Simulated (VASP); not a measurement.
# SiC (F-43m) in VASP: vibrations by perturbation theory with PBE

Aim: the vibrations by perturbation theory of SiC with PBE.

Everything below comes from runs of VASP 6.6.1. Logs are shortened: lines on timing, memory, paths and dates and some standing lists are left out, and cuts for length are marked.

## 1. The cell of the first run

The structure is cubic, space group F-43m (No. 216). The conventional cell has a = 4.380 Å, b = 4.380 Å, c = 4.380 Å, α = 90.00°, β = 90.00°, γ = 90.00°. Within 2.5 Å of Si (site symmetry -43m) lie 4 C at 1.90 Å. C (site symmetry -43m) has 4 Si at 1.90 Å within 2.5 Å.

## 2. Vibrations by perturbation theory, PBE

File INCAR:

```
SYSTEM = SiC
PREC     = Accurate       ! precision mode
ENCUT    = 600            ! plane-wave cutoff, eV
EDIFF    = 1E-8           ! SCF threshold, eV
ISMEAR   = 0              ! smearing method
SIGMA    = 0.01           ! smearing width, eV
LREAL    = .False.        ! projectors in reciprocal space
LASPH    = .True.         ! aspherical terms in the spheres
NELM     = 120            ! most SCF steps
ALGO     = Normal         ! electronic algorithm
ISIF     = 2              ! what is computed and relaxed
LWAVE    = .False.        ! write WAVECAR
LCHARG   = .False.        ! write CHGCAR
GGA      = PE             ! functional
NBANDS   = 11             ! bands
IBRION   = 8              ! ionic algorithm
NSW      = 1              ! ionic steps
LEPSILON = .True.         ! dielectric tensor by DFPT
GGA_COMPAT= .False.
```

File KPOINTS:

```
regular mesh
0
Gamma
  10 10 10
  0 0 0
```

File POSCAR:

```
SiC
1.0
    0.0000000000      2.1898440953      2.1898440953
    2.1898440953      0.0000000000      2.1898440953
    2.1898440953      2.1898440953      0.0000000000
Si C
1 1
Direct
    0.0000000000      0.0000000000      0.0000000000
    0.2500000000      0.2500000000      0.2500000000
```

Potentials or basis: VASP PAW PBE potentials, release 64 (Si, C).

Started as:

```sh
$ cat potpaw_PBE.64/Si/POTCAR potpaw_PBE.64/C/POTCAR > POTCAR
$ mpirun -np 1 vasp_std > vasp.out
```

OUTCAR:

```text
SYSTEM = SiC
   PREC = Accurate
   ENCUT = 600
   EDIFF = 1E-8
   ISMEAR = 0
   LREAL = .False.
   LASPH = .True.
   NELM = 120
   ISIF = 2
   GGA = PE
   IBRION = 8
   NSW = 1
   LEPSILON = .True.

 ion  position               nearest neighbor table
   1  0.000  0.000  0.000-   2 1.90   2 1.90   2 1.90   2 1.90
   2  0.250  0.250  0.250-   1 1.90   1 1.90   1 1.90   1 1.90

  LATTYP: Found a face centered cubic cell.
 ALAT       =     4.3796881906

  Lattice vectors:

 A1 = (   0.0000000000,   2.1898440953,   2.1898440953)
 A2 = (   2.1898440953,   0.0000000000,   2.1898440953)
 A3 = (   2.1898440953,   2.1898440953,   0.0000000000)

Analysis of symmetry for initial positions (statically):
=====================================================================
 Subroutine PRICEL returns:
 Original cell was already a primitive cell.

 Routine SETGRP: Setting up the symmetry group for a
 face centered cubic supercell.

 Subroutine GETGRP returns: Found 24 space group operations
 (whereof 24 operations were pure point group operations)
 out of a pool of 48 trial point group operations.

The static configuration has the point symmetry T_d .

Analysis of symmetry for dynamics (positions and initial velocities):
=====================================================================
 Subroutine PRICEL returns:
 Original cell was already a primitive cell.

 Routine SETGRP: Setting up the symmetry group for a
 face centered cubic supercell.

 Subroutine GETGRP returns: Found 24 space group operations
 (whereof 24 operations were pure point group operations)
 out of a pool of 48 trial point group operations.

The dynamic configuration has the point symmetry T_d .

 Subroutine INISYM returns: Found 24 space group operations
 (whereof 24 operations are pure point group operations),
 and found     1 'primitive' translations

----------------------------------------------------------------------------------------

                                     Primitive cell

  volume of cell :      21.0024

  direct lattice vectors                    reciprocal lattice vectors
     0.000000000  2.189844095  2.189844095    -0.228326757  0.228326757  0.228326757
     2.189844095  0.000000000  2.189844095     0.228326757 -0.228326757  0.228326757
     2.189844095  2.189844095  0.000000000     0.228326757  0.228326757 -0.228326757

  length of vectors
     3.096907219  3.096907219  3.096907219     0.395473543  0.395473543  0.395473543

  position of ions in fractional coordinates (direct lattice)
     0.000000000  0.000000000  0.000000000
     0.250000000  0.250000000  0.250000000

  ion indices of the primitive-cell ions
   primitive index   ion index
                 1           1
                 2           2

----------------------------------------------------------------------------------------

 KPOINTS: regular mesh

Automatic generation of k-mesh.
 Grid dimensions read from file:
 generate k-points for:   10   10   10

 Generating k-lattice:

  Cartesian coordinates                     Fractional coordinates (reciprocal lattice)
[... 486 lines left out ...]
  ---------------------------------------------------
  ---------------------------------------------------
  free energy    TOTEN  =        -0.37816356 eV

  energy without entropy =       -0.37816356

------------------------ aborting loop because EDIFF is reached ----------------------------------------

--------------------------------------- Ionic step        2  -------------------------------------------

------------------------ aborting loop because EDIFF is reached ----------------------------------------

--------------------------------------- Ionic step        3  -------------------------------------------

------------------------ aborting loop because EDIFF is reached ----------------------------------------

 PIEZOELECTRIC TENSOR FIELD DIRECTION 3  (e Angst)
 -----------------------------------------------------------------------------
    -0.00062 -1.29055  0.00000           ( -0.00000 -0.05412  0.00000)
    -1.29055 -0.00062  0.00000           ( -0.05412 -0.00000  0.00000)
     0.00000  0.00000  0.00073           (  0.00000  0.00000 -0.00000)

 PIEZOELECTRIC TENSOR FIELD DIRECTION 3  (C/m^2)
 -----------------------------------------------------------------------------
    -0.00047 -0.98450  0.00000
    -0.98450 -0.00047  0.00000
     0.00000  0.00000  0.00056

--------------------------------------- Ionic step        4  -------------------------------------------

------------------------ aborting loop because EDIFF is reached ----------------------------------------

[... ionic steps 5 to 6 ...]

--------------------------------------- Ionic step        7  -------------------------------------------

 Free energy of the ion-electron system (eV)
  ---------------------------------------------------
  ---------------------------------------------------
  free energy    TOTEN  =        -0.12467723 eV

  energy without entropy =       -0.12467723

------------------------ aborting loop because EDIFF is reached ----------------------------------------

 INTERNAL STRAIN TENSOR  FOR ION    2  DIRECTION 1   (eV/Angst):
 -----------------------------------------------------------------------------
    -0.00777  0.00000  0.00000
     0.00000  0.00332 -7.50521
     0.00000 -7.50521  0.00332

 MACROSCOPIC STATIC DIELECTRIC TENSOR (including local field effects in DFT)
 ------------------------------------------------------
           7.039417    -0.000000    -0.000000
           0.000000     7.039417     0.000000
          -0.000000     0.000000     7.039417
 ------------------------------------------------------

 PIEZOELECTRIC TENSOR (including local field effects)  for field in x, y, z        (e  Angst)
          XX          YY          ZZ          XY          YZ          ZX
  --------------------------------------------------------------------------------
  x     0.00000    -0.00000     0.00000     0.00000    -1.28797     0.00000
  y     0.00000     0.00000     0.00000    -0.00000     0.00000    -1.28797
  z     0.00000     0.00000    -0.00000    -1.28797    -0.00000     0.00000

 PIEZOELECTRIC TENSOR (including local field effects)  for field in x, y, z        (C/m^2)
          XX          YY          ZZ          XY          YZ          ZX
  --------------------------------------------------------------------------------
  x     0.00000    -0.00000     0.00000     0.00000    -0.98253     0.00000
  y     0.00000     0.00000     0.00000    -0.00000     0.00000    -0.98253
  z     0.00000     0.00000    -0.00000    -0.98253    -0.00000     0.00000

 BORN EFFECTIVE CHARGES (including local field effects) (in |e|, cummulative output)
 ---------------------------------------------------------------------------------
 ion    1
    1     2.68464    -0.00000    -0.00000
    2     0.00000     2.68464    -0.00000
    3    -0.00000     0.00000     2.68464
 ion    2
    1    -2.68464     0.00000     0.00000
    2    -0.00000    -2.68464     0.00000
    3     0.00000    -0.00000    -2.68464

 INTERNAL STRAIN TENSOR FOR ION    2 for displacements in x,y,z  (eV/Angst):
          X           Y           Z          XY          YZ          ZX
  --------------------------------------------------------------------------------
  x     0.00000     0.00000     0.00000     0.00000    -7.50521     0.00000
  y     0.00000     0.00000     0.00000     0.00000     0.00000    -7.50521
  z     0.00000     0.00000     0.00000    -7.50521     0.00000     0.00000

 SECOND DERIVATIVES (NOT SYMMETRIZED)
 ------------------------------------
               1X          1Y          1Z          2X          2Y          2Z
  1X   -18.570886    0.000000    0.000000   18.570886    0.000000    0.000000
  1Y     0.000000  -18.570886    0.000000    0.000000   18.570886    0.000000
  1Z     0.000000    0.000000  -18.570886    0.000000    0.000000   18.570886
  2X    18.571252    0.000000    0.000000  -18.571252    0.000000    0.000000
  2Y     0.000000   18.571252    0.000000    0.000000  -18.571252    0.000000
  2Z     0.000000    0.000000   18.571252    0.000000    0.000000  -18.571252

 Eigenvectors and eigenvalues of the dynamical matrix
 ----------------------------------------------------

   1 f  =   23.227034 THz   145.939762 2PiTHz  774.770473 cm-1    96.059253 meV
             X         Y         Z           dx          dy          dz
      0.000000  0.000000  0.000000    -0.547313    0.000000    0.000000
      1.094922  1.094922  1.094922     0.836928    0.000000    0.000000
[... 21 lines left out ...]
   6 f/i=    0.000105 THz     0.000658 2PiTHz    0.003493 cm-1     0.000433 meV
             X         Y         Z           dx          dy          dz
      0.000000  0.000000  0.000000     0.000000    0.000000    0.836928
      1.094922  1.094922  1.094922     0.000000    0.000000    0.547313

--------------------------------------------------------------------------------------------------------

 MACROSCOPIC STATIC DIELECTRIC TENSOR IONIC CONTRIBUTION
 ------------------------------------------------------
           3.343744     0.000000    -0.000000
           0.000000     3.343744     0.000000
          -0.000000     0.000000     3.343744
 ------------------------------------------------------

 ELASTIC MODULI CONTR FROM IONIC RELAXATION (kBar)
 Direction    XX          YY          ZZ          XY          YZ          ZX
 --------------------------------------------------------------------------------
 XX          -0.0000      0.0000      0.0000      0.0000      0.0000      0.0000
 YY           0.0000     -0.0000      0.0000      0.0000      0.0000     -0.0000
 ZZ           0.0000      0.0000     -0.0000      0.0000      0.0000      0.0000
 XY           0.0000      0.0000      0.0000   -210.1905      0.0000      0.0000
 YZ           0.0000      0.0000      0.0000      0.0000   -210.1905      0.0000
 ZX           0.0000     -0.0000      0.0000      0.0000      0.0000   -210.1905
 --------------------------------------------------------------------------------

 PIEZOELECTRIC TENSOR IONIC CONTR  for field in x, y, z        (C/m^2)
          XX          YY          ZZ          XY          YZ          ZX
  --------------------------------------------------------------------------------
  x    -0.00000    -0.00000     0.00000    -0.00000     0.78885    -0.00000
  y    -0.00000     0.00000     0.00000    -0.00000     0.00000     0.78885
  z     0.00000     0.00000    -0.00000     0.78885    -0.00000     0.00000
```

Run time: 10 min. Hardware: 1 thread of Intel Xeon (Emerald Rapids), shared host; peak memory 0.26 GiB.

Results:

```yaml
Electronic_dielectric_tensor_diagonal: 7.04
Born_charges_mean_of_the_diagonal: Si +2.68; C -2.68 e
Highest_phonon_frequency_at_Γ_LO-TO_splitting_left_out: 775 cm⁻¹
```

Phonon frequencies in cm⁻¹ (negative: imaginary):
```
              q point        frequencies
(0.000, 0.000, 0.000)  0 0 0 775 775 775
```

Electronic dielectric tensor:
```
7.04 0.00 0.00
0.00 7.04 0.00
0.00 0.00 7.04
```

Born effective charge tensors (e):
atom 1, Si
```
2.68 0.00 0.00
0.00 2.68 0.00
0.00 0.00 2.68
```
atom 2, C
```
-2.68  0.00  0.00
 0.00 -2.68  0.00
 0.00  0.00 -2.68
```
